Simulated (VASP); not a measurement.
Set up this calculation in VASP 6.6.1, as the native input.

```yaml
Task: single point
Functional: PBE
Potentials_or_basis: VASP PAW PBE potentials, release 64 (Si, O)
Cutoff: 520 eV
k_mesh: 6 × 6 × 4
Occupations: gaussian, width 0.02 eV
Spin: no spin polarisation
Dipole_correction: no
Further_INCAR_settings: ALGO = Normal; EDIFF = 1e-06; NBANDS = 44
```

The structure of SiO2 lies in POSCAR:

```
SiO2
1.0
    5.1683287353      0.0000000000      0.0000000000
   -2.5841643676      4.4759039799      0.0000000000
    0.0000000000      0.0000000000      8.4359235177
Si O
4 8
Direct
    0.3333333333      0.6666666667      0.0624424152
    0.6666666667      0.3333333333      0.5624424152
    0.3333333333      0.6666666667      0.4375575848
    0.6666666667      0.3333333333      0.9375575848
    0.3333333333      0.6666666667      0.2500000000
    0.6666666667      0.3333333333      0.7500000000
    0.5000000000      0.0000000000      0.0000000000
    0.5000000000      0.5000000000      0.5000000000
    0.0000000000      0.5000000000      0.0000000000
    0.5000000000      0.0000000000      0.5000000000
    0.5000000000      0.5000000000      0.0000000000
    0.0000000000      0.5000000000      0.5000000000
```

These files were run (other wordings do the same):

INCAR

```
PREC = Accurate
ENCUT = 520
EDIFF = 1E-6
ISMEAR = 0
SIGMA = 0.02
LREAL = F
LASPH = T
NELM = 60
ALGO = Normal
ISIF = 2
LWAVE = F
LCHARG = F
GGA = PE
NBANDS = 44
```

KPOINTS

```
Automatic mesh
0
Gamma
  6 6 4
```

Potentials or basis: VASP PAW PBE potentials, release 64 (Si, O).

Command:

```sh
$ cat potpaw_PBE.64/Si/POTCAR potpaw_PBE.64/O/POTCAR > POTCAR
$ mpirun -np 1 vasp_std > vasp.out
```

Results of the run:

The pressure is 10.2 GPa and the band gap on the k mesh is 5.56 eV.

Caveat: the cell stands under pressure.

Run time: 110 s on 1 thread of Intel(R) Xeon(R) Platinum 8488C (Sapphire Rapids), on a shared host, peak memory 0.35 GiB.
